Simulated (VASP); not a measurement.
# Cd (P6_3/mmc) in VASP: notebook

The runs below take Cd through single point, with PBEsol.

All numbers are computed with VASP 6.6.1; they aren't measurements. Logs are shortened: lines on timing, memory, paths and dates and some standing lists are left out, and cuts for length are marked.

### Step 1. The cell of the first run

It takes space group P6_3/mmc (No. 194, hexagonal). Conventional cell: a = 2.927 Å, b = 2.927 Å, c = 5.727 Å, α = 90.00°, β = 90.00°, γ = 120.00°. Within 3.9 Å of Cd (site symmetry -6m2) lie 12 Cd at 2.93 to 3.32 Å.

### Step 2. Single point, PBEsol

INCAR reads:

```
PREC = Accurate
ENCUT = 500
EDIFF = 1E-6
ISMEAR = -1
SIGMA = 0.1
LREAL = F
LASPH = T
NELM = 120
ALGO = Normal
ISIF = 2
LWAVE = F
LCHARG = T
GGA = PS
LELF = T
LVHAR = T
NBANDS = 19
GGA_COMPAT = F
```

KPOINTS reads:

```
regular mesh
0
Gamma
  12 12 6
```

POSCAR reads:

```
Cd
1.0
    2.9273031958      0.0000000000      0.0000000000
   -1.4636515979      2.5351189321      0.0000000000
    0.0000000000      0.0000000000      5.7266358407
Cd
2
Direct
    0.3333333333      0.6666666667      0.2500000000
    0.6666666667      0.3333333333      0.7500000000
```

Potentials or basis: VASP PAW PBE potentials, release 64 (Cd).

The run is started by

```
> cat potpaw_PBE.64/Cd/POTCAR > POTCAR
> mpirun -np 1 vasp_std > vasp.out
```

OUTCAR:

```text
PREC = Accurate
   ENCUT = 500
   EDIFF = 1E-6
   ISMEAR = -1
   LREAL = F
   LASPH = T
   NELM = 120
   ISIF = 2
   GGA = PS

 ion  position               nearest neighbor table
   1  0.333  0.667  0.250-   2 3.32   2 3.32   2 3.32   2 3.32   2 3.32   2 3.32
   2  0.667  0.333  0.750-   1 3.32   1 3.32   1 3.32   1 3.32   1 3.32   1 3.32

  LATTYP: Found a hexagonal cell.
 ALAT       =     2.9273031958
 C/A-ratio  =     1.9562838072

  Lattice vectors:

 A1 = (   2.9273031958,   0.0000000000,   0.0000000000)
 A2 = (  -1.4636515979,   2.5351189321,   0.0000000000)
 A3 = (   0.0000000000,   0.0000000000,   5.7266358407)

Analysis of symmetry for initial positions (statically):
=====================================================================
 Subroutine PRICEL returns:
 Original cell was already a primitive cell.

 Routine SETGRP: Setting up the symmetry group for a
 hexagonal supercell.

 Subroutine GETGRP returns: Found 24 space group operations
 (whereof 12 operations were pure point group operations)
 out of a pool of 24 trial point group operations.

The static configuration has the point symmetry D_3d.
 The point group associated with its full space group is D_6h.

Analysis of symmetry for dynamics (positions and initial velocities):
=====================================================================
 Subroutine PRICEL returns:
 Original cell was already a primitive cell.

 Routine SETGRP: Setting up the symmetry group for a
 hexagonal supercell.

 Subroutine GETGRP returns: Found 24 space group operations
 (whereof 12 operations were pure point group operations)
 out of a pool of 24 trial point group operations.

The dynamic configuration has the point symmetry D_3d.
 The point group associated with its full space group is D_6h.

 Subroutine INISYM returns: Found 24 space group operations
 (whereof 12 operations are pure point group operations),
 and found     1 'primitive' translations

----------------------------------------------------------------------------------------

                                     Primitive cell

  volume of cell :      42.4977

  direct lattice vectors                    reciprocal lattice vectors
     2.927303196  0.000000000  0.000000000     0.341611351  0.197229406  0.000000000
    -1.463651598  2.535118932  0.000000000     0.000000000  0.394458811  0.000000000
     0.000000000  0.000000000  5.726635841     0.000000000  0.000000000  0.174622593

  length of vectors
     2.927303196  2.927303196  5.726635841     0.394458811  0.394458811  0.174622593

  position of ions in fractional coordinates (direct lattice)
     0.333333333  0.666666667  0.250000000
     0.666666667  0.333333333  0.750000000

  ion indices of the primitive-cell ions
   primitive index   ion index
                 1           1
                 2           2

----------------------------------------------------------------------------------------

 KPOINTS: regular mesh

Automatic generation of k-mesh.
 Grid dimensions read from file:
 generate k-points for:   12   12    6

 Generating k-lattice:

  Cartesian coordinates                     Fractional coordinates (reciprocal lattice)
     0.028467613  0.016435784  0.000000000     0.083333333  0.000000000  0.000000000
     0.000000000  0.032871568  0.000000000     0.000000000  0.083333333  0.000000000
     0.000000000  0.000000000  0.029103766     0.000000000  0.000000000  0.166666667

  Length of vectors
     0.032871568  0.032871568  0.029103766

  Shift w.r.t. Gamma in fractional coordinates (k-lattice)
     0.000000000  0.000000000  0.000000000

 Subroutine IBZKPT returns following result:
 ===========================================

 Found     76 irreducible k-points:

 Following reciprocal coordinates:
            Coordinates               Weight
  0.000000  0.000000  0.000000      1.000000
  0.083333  0.000000  0.000000      6.000000
  0.166667  0.000000  0.000000      6.000000
  0.250000  0.000000  0.000000      6.000000
  0.333333  0.000000  0.000000      6.000000
  0.416667  0.000000  0.000000      6.000000
[... 16 lines left out ...]
  0.250000  0.000000  0.166667     12.000000
  0.333333  0.000000  0.166667     12.000000
 [... further k-points ...]
   k-points           NKPTS =     76   k-points in BZ     NKDIM =     76   number of bands    NBANDS=     19
   number of dos      NEDOS =    301   number of ions     NIONS =      2
   total plane-waves  NPLWV =  24192
   dimension x,y,z NGX =    24 NGY =   24 NGZ =   42
   dimension x,y,z NGXF=    48 NGYF=   48 NGZF=   84
   ions per type =               2
   NGX,Y,Z   is equivalent  to a cutoff of  13.63, 13.63, 12.19 a.u.
   NGXF,Y,Z  is equivalent  to a cutoff of  27.26, 27.26, 24.39 a.u.
 SYSTEM =  unknown system
   PREC   = accura    normal or accurate (medium, high low for compatibility)
   ISTART =      0    job   : 0-new  1-cont  2-samecut
   ICHARG =      2    charge: 1-file 2-atom 10-const
   ISPIN  =      1    spin polarized calculation?
   LNONCOLLINEAR =      F non collinear calculations
   LSORBIT =      F    spin-orbit coupling
   LASPH  =      T    aspherical Exc in radial PAW
   ENCUT  =  500.0 eV  36.75 Ry    6.06 a.u.   5.34  5.34 10.44*2*pi/ulx,y,z
   NELM   =    120;   NELMIN=  2; NELMDL= -5     # of ELM steps
   EDIFF  = 0.1E-05   stopping-criterion for ELM
   LREAL  =      F    real-space projection
   EDIFFG = 0.1E-04   stopping-criterion for IOM
   NSW    =      0    number of steps for IOM
   IBRION =     -1    ionic relax: 0-MD 1-quasi-New 2-CG
   NFREE  =      0    steps in history (QN), initial steepest desc. (CG)
   ISIF   =      2    stress and relaxation
   ISYM   =      2    0-nonsym 1-usesym 2-fastsym
   POTIM  = 0.5000    time-step for ionic-motion
   TEBEG  =    0.0;   TEEND  =   0.0 temperature during run
   PSTRESS=    0.0 pullay stress
   NELECT =      24.0000    total number of electrons
   NUPDOWN=      -1.0000    fix difference up-down
   EMIN   =  10.00;   EMAX   =-10.00  energy-range for DOS
   EFERMI =   0.00;   METHOD = LEGACY
   ISMEAR =    -1;   SIGMA  =   0.10  broadening in eV -4-tet -1-fermi 0-gaus
   EFERMI_NEDOS =   21; number of points for ismear=-14 and -15
   IALGO  =     38    algorithm
   IMIX   =      4    mixing-type and parameters
     AMIX     =   0.40;   BMIX     =  1.00
     AMIX_MAG =   1.60;   BMIX_MAG =  1.00
  volume/ion in A,a.u.               =      21.25       143.39
  Fermi-wavevector in a.u.,A,eV,Ry     =   1.353184  2.557146 24.913706  1.831106
  Thomas-Fermi vector in A             =   2.480460
   LORBIT       =      0    0 simple, 1 ext, 2 COOP (PROOUT), +10 PAW based schemes
   GGA     = PS    functional components
   LHFCALC =     F    Hartree Fock is set to
   AEXX    =    0.0000 exact exchange contribution
   IVDW    =     0    specifies the selected vdW correction
   LEPSILON=     F    determine dielectric tensor
   LRPA    =     F    only Hartree local field effects (RPA)
 non-spin polarized calculation
  energy-cutoff  :      500.00
  volume of cell :       42.50
 maximum number of plane-waves:      1101
 NGX is ok and might be reduce to    24

 number of electron      23.9999998 magnetization

 Free energy of the ion-electron system (eV)
  ---------------------------------------------------
  ext. energy  EPLUGINS =         0.00000000
  ---------------------------------------------------
  free energy    TOTEN  =        -2.41152333 eV

  energy without entropy =       -2.39933337  energy(sigma->0) =       -2.40542835

 E-fermi :   2.9053     XC(G=0): -11.2842

 val. band max:        2.8539664802   @ k =   0.1667   0.0833   0.1667
 cond. band min:       3.1486047077   @ k =   0.5000   0.0000   0.5000
 fundamental gap:      0.2946382275
 Fermi energy:         2.9053426903

 k-point     1 :       0.0000    0.0000    0.0000
  band No.  band energies     occupation
      1      -7.0788      2.00000
      2      -6.8581      2.00000
      3      -6.3690      2.00000
      4      -6.3690      2.00000
      5      -6.3247      2.00000
      6      -6.3247      2.00000
[... 11 lines left out ...]
     18      18.5696      0.00000
     19      18.9707      0.00000

 k-point     2 :       0.0833    0.0000    0.0000
  band No.  band energies     occupation
      1      -6.9971      2.00000
      2      -6.7706      2.00000
      3      -6.4004      2.00000
      4      -6.3533      2.00000
      5      -6.2982      2.00000
      6      -6.2557      2.00000
[... 11 lines left out ...]
     18      17.5854      0.00000
     19      19.4540      0.00000

 k-point     3 :       0.1667    0.0000    0.0000
  band No.  band energies     occupation
      1      -6.8549      2.00000
      2      -6.6426      2.00000
      3      -6.4691      2.00000
      4      -6.3319      2.00000
      5      -6.0998      2.00000
      6      -6.0631      2.00000
[... 11 lines left out ...]
     18      17.1138      0.00000
     19      17.2569      0.00000

 k-point     4 :       0.2500    0.0000    0.0000
  band No.  band energies     occupation
      1      -6.9126      2.00000
      2      -6.7220      2.00000
      3      -6.3329      2.00000
      4      -6.3041      2.00000
      5      -6.1205      2.00000
      6      -6.0168      2.00000
[... 11 lines left out ...]
     18      15.3883      0.00000
     19      16.7313      0.00000

 k-point     5 :       0.3333    0.0000    0.0000
  band No.  band energies     occupation
      1      -7.0599      2.00000
      2      -6.8833      2.00000
      3      -6.5647      2.00000
      4      -6.1811      2.00000
      5      -6.1391      2.00000
      6      -5.9676      2.00000
[... 11 lines left out ...]
     18      16.4425      0.00000
     19      16.5214      0.00000

 k-point     6 :       0.4167    0.0000    0.0000
  band No.  band energies     occupation
      1      -7.1774      2.00000
      2      -7.0041      2.00000
      3      -6.7348      2.00000
      4      -6.2957      2.00000
      5      -6.0161      2.00000
      6      -6.0060      2.00000
[... 11 lines left out ...]
     18      16.2727      0.00000
     19      16.3000      0.00000

 k-point     7 :       0.5000    0.0000    0.0000
  band No.  band energies     occupation
      1      -7.2209      2.00000
      2      -7.0482      2.00000
      3      -6.7932      2.00000
      4      -6.3368      2.00000
      5      -6.0335      2.00000
      6      -5.9574      2.00000
[... 11 lines left out ...]
     18      15.9909      0.00000
     19      16.2167      0.00000

 k-point     8 :       0.0833    0.0833    0.0000
  band No.  band energies     occupation
      1      -6.8617      2.00000
      2      -6.6540      2.00000
      3      -6.4483      2.00000
      4      -6.4023      2.00000
      5      -6.1552      2.00000
      6      -6.1459      2.00000
[... 256 lines left out ...]
 k-point    20 :       0.0000    0.0000    0.1667
  band No.  band energies     occupation
      1      -7.0641      2.00000
      2      -6.8724      2.00000
      3      -6.3690      2.00000
      4      -6.3690      2.00000
      5      -6.3301      2.00000
      6      -6.3301      2.00000
[... 11 lines left out ...]
     18      18.6824      0.00000
     19      18.7944      0.00000

 k-point    21 :       0.0833    0.0000    0.1667
  band No.  band energies     occupation
      1      -6.9820      2.00000
      2      -6.7854      2.00000
      3      -6.3997      2.00000
      4      -6.3591      2.00000
      5      -6.2986      2.00000
      6      -6.2612      2.00000
[... 11 lines left out ...]
     18      18.6027      0.00000
     19      18.8398      0.00000

 k-point    22 :       0.1667    0.0000    0.1667
  band No.  band energies     occupation
      1      -6.8405      2.00000
      2      -6.6556      2.00000
      3      -6.4615      2.00000
      4      -6.3539      2.00000
      5      -6.1025      2.00000
      6      -6.0693      2.00000
[... 11 lines left out ...]
     18      17.2137      0.00000
     19      18.4840      0.00000

 k-point    23 :       0.2500    0.0000    0.1667
  band No.  band energies     occupation
      1      -6.8994      2.00000
      2      -6.7334      2.00000
      3      -6.4195      2.00000
      4      -6.2259      2.00000
      5      -6.1840      2.00000
      6      -5.9488      2.00000
[... 11 lines left out ...]
     18      16.1230      0.00000
     19      16.8452      0.00000

 k-point    24 :       0.3333    0.0000    0.1667
  band No.  band energies     occupation
      1      -7.0463      2.00000
      2      -6.8958      2.00000
      3      -6.5913      2.00000
      4      -6.2967      2.00000
      5      -6.0498      2.00000
      6      -5.9437      2.00000
[... 11 lines left out ...]
     18      15.1575      0.00000
     19      16.5041      0.00000

 [... further k-points ...]

------------------------ aborting loop because EDIFF is reached ----------------------------------------

  FORCE on cell =-STRESS in cart. coord.  units (eV):
  Direction    XX          YY          ZZ          XY          YZ          ZX
  --------------------------------------------------------------------------------------
  -------------------------------------------------------------------------------------
  Total        0.1333765      0.1333765      0.0565204      0.0000000     -0.0000000      0.0000000
  in kB        5.0283378      5.0283378      2.1308376      0.0000000     -0.0000000      0.0000000
  external PRESSURE =       4.0625044 kB  Pullay stress =       0.0000000 kB

 VOLUME and BASIS-vectors are now :
 -----------------------------------------------------------------------------
  energy-cutoff  :      500.00
  volume of cell :       42.50
      direct lattice vectors                 reciprocal lattice vectors
     2.927303196  0.000000000  0.000000000     0.341611351  0.197229406  0.000000000
    -1.463651598  2.535118932  0.000000000     0.000000000  0.394458811  0.000000000
     0.000000000  0.000000000  5.726635841     0.000000000  0.000000000  0.174622593

 POSITION                                       TOTAL-FORCE (eV/Angst)
 -----------------------------------------------------------------------------------
     -0.00000      1.69008      1.43166         0.000000      0.000000      0.000000
      1.46365      0.84504      4.29498        -0.000000      0.000000     -0.000000
 -----------------------------------------------------------------------------------
    total drift:                               -0.000000      0.000000      0.000000

  FREE ENERGIE OF THE ION-ELECTRON SYSTEM (eV)
  ---------------------------------------------------
  free  energy   TOTEN  =        -2.4115233314 eV

  energy  without entropy=       -2.3993333654  energy(sigma->0) =       -2.40542835
```

Wall time 30 s (1 thread of Intel Xeon 8481C, shared host); peak memory 0.19 GiB.

What came out:

```
Free energy            : -2.4115 eV
Pressure               : 0.4 GPa
Band gap on the k mesh : zero (bands 12 and 13 overlap by 4.46 eV)
```

Stress tensor (GPa, compression positive):
```
0.50 0.00 0.00
0.00 0.50 0.00
0.00 0.00 0.21
```

Levels at points of the mesh, in eV from the Fermi level:
| k point | band 9 | band 10 | band 11 | band 12 | band 13 | band 14 | band 15 | band 16 |
| --- | --- | --- | --- | --- | --- | --- | --- | --- |
| (0.00, 0.00, 0.00) | -8.65 | -8.43 | -8.43 | -3.42 | -3.26 | 9.68 | 14.14 | 14.86 |
| (0.50, 0.00, 0.00) | -8.11 | -8.10 | -2.30 | -1.69 | 1.83 | 3.03 | 3.12 | 5.23 |
| (0.00, 0.00, 0.50) | -8.53 | -8.53 | -7.52 | -7.52 | 3.17 | 3.17 | 15.18 | 15.18 |
| (0.50, 0.00, 0.50) | -8.10 | -8.10 | -1.56 | -1.56 | 0.24 | 0.24 | 7.78 | 7.78 |

Caveat: the PAW data sets were made with another functional, which shifts forces and pressure a little.

### Step 3. Single point, PBEsol

INCAR reads:

```
PREC = Accurate ; ENCUT = 500
EDIFF = 1E-6 ; ISMEAR = -1
SIGMA = 0.1 ; LREAL = F
LASPH = T ; NELM = 120
ALGO = Normal ; ISIF = 2
LWAVE = F ; LCHARG = T
GGA = PS ; LELF = T
LVHAR = T ; NBANDS = 19
GGA_COMPAT = F
```

KPOINTS reads:

```
Automatic mesh
0
Gamma
  20 20 9
```

POSCAR is that of step 2.

Potentials or basis: VASP PAW PBE potentials, release 64 (Cd).

The run is started by

```
> cat potpaw_PBE.64/Cd/POTCAR > POTCAR
> mpirun -np 1 vasp_std > vasp.out
```

Run time: 77 s. Hardware: 1 thread of Intel Xeon 8481C, shared host; peak memory 0.26 GiB.

It converged, with:

```
Free energy            : -2.4000 eV
Pressure               : 0.5 GPa
Band gap on the k mesh : zero (bands 12 and 13 overlap by 4.66 eV)
```

Stress tensor (GPa, compression positive):
```
 0.85  0.00  0.00
 0.00  0.85  0.00
 0.00  0.00 -0.28
```

Levels at points of the mesh, in eV from the Fermi level:
| k point | band 10 | band 11 | band 12 | band 13 | band 14 | band 15 |
| --- | --- | --- | --- | --- | --- | --- |
| (0.00, 0.00, 0.00) | -8.44 | -8.44 | -3.43 | -3.27 | 9.67 | 14.13 |
| (0.50, 0.00, 0.00) | -8.11 | -2.31 | -1.71 | 1.81 | 3.02 | 3.11 |

Caveat: the PAW data sets were made with another functional, which shifts forces and pressure a little.

The gap in the log of VASP goes by the Fermi energy; the results here count the filled bands.